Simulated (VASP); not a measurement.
Here is a VASP 6.6.1 calculation.

The input POSCAR:

```
SiC
1.0
    0.0000000000      2.1699330000      2.1699330000
    2.1699330000      0.0000000000      2.1699330000
    2.1699330000      2.1699330000      0.0000000000
Si C
1 1
Direct
    0.0000000000      0.0000000000      0.0000000000
    0.5000000000      0.5000000000      0.5000000000
```

File INCAR.step1:

```
PREC = Accurate ; ENCUT = 660
ISMEAR = -1 ; SIGMA = 0.01
LREAL = False ; LASPH = True
NELM = 120 ; NBANDS = 11
GGA = PE ; ALGO = Normal
EDIFF = 1E-5 ; LWAVE = True
LCHARG = False ; GGA_COMPAT = False
```

File INCAR.step2:

```
PREC = Accurate ; ENCUT = 660
EDIFF = 1E-6 ; ISMEAR = -1
SIGMA = 0.01 ; LREAL = False
LASPH = True ; NELM = 120
ALGO = Normal ; ISIF = 2
LWAVE = False ; LCHARG = True
METAGGA = R2SCAN ; LMIXTAU = True
LELF = True ; LVHAR = True
NBANDS = 11 ; ISTART = 1
GGA_COMPAT = False
```

File KPOINTS:

```
Automatic mesh
0
Gamma
  7 7 7
```

Potentials or basis: VASP PAW PBE potentials, release 64 (Si, C).

Command:

```sh
$ cat potpaw_PBE.64/Si/POTCAR potpaw_PBE.64/C/POTCAR > POTCAR
$ cp INCAR.step1 INCAR
$ mpirun -np 1 vasp_std > vasp.out
$ cp INCAR.step2 INCAR
$ mpirun -np 1 vasp_std > vasp.out
```

(1) Predict the band gap on the k mesh.

(2) What does it give for the pressure?

Results:

(1) zero (bands 4 and 5 overlap by 2.00 eV).

(2) -36.1 GPa.

Caveat: the cell stands under tension; the PAW data sets were made with another functional, which shifts forces and pressure a little.

The r2SCAN single point behind this (2 atoms in its input) took 28 s of wall time on one MPI rank of Intel Xeon Platinum 8259CL (Skylake/Cascade Lake). The host was shared, so the time is rough.
